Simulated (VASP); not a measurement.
## Gd: single point with PBE

The system is Gd.

```
Gd
1.0
     0.00000    2.35989    2.35989
     2.35989    0.00000    2.35989
     2.35989    2.35989    0.00000
Gd
1
Direct
  0.00000 0.00000 0.00000
```

This isn't the form of Gd at room conditions, which is hcp.

```json
{
 "Program": "VASP 6.6.1",
 "Task": "single point",
 "Functional": "PBE",
 "Potentials or basis": "VASP PAW PBE potentials, release 64 (Gd)",
 "Cutoff": "600 eV",
 "k mesh": "20 × 20 × 20",
 "Occupations": "fermi-dirac, width 0.0612256 eV",
 "Spin": "no spin polarisation",
 "Dipole correction": "no",
 "Further INCAR settings": "ALGO = Normal; EDIFF = 1e-06; NBANDS = 15"
}
```

The pressure is 1.2 GPa and the band gap on the k mesh is zero (bands 9 and 10 overlap by 0.13 eV).

Levels at points of the mesh, in eV from the Fermi level:
```tsv
k point	band 5	band 6	band 7	band 8	band 9	band 10	band 11	band 12	band 13	band 14
(0.00, 0.00, 0.00)	-4.29	-0.34	-0.12	-0.12	-0.12	0.17	0.17	0.17	2.79	2.79
(0.50, 0.00, 0.00)	-1.76	-0.34	-0.15	-0.15	0.06	0.13	0.13	0.18	2.48	2.48
(0.50, 0.50, 0.00)	-1.98	-0.95	-0.12	-0.09	-0.09	-0.02	0.09	0.09	0.16	5.25
```

It took 9 min on 1 thread of Intel Xeon 8259CL, on a shared host, peak memory 0.29 GiB.

Caveat: spin-orbit coupling is left out, which moves the levels of the heavy elements; the run has no spin polarisation; semilocal functionals describe open f shells poorly, which spoils levels, moments and volumes. Spin polarisation is off, so any magnetic state and its effect on volume and gap are missing.
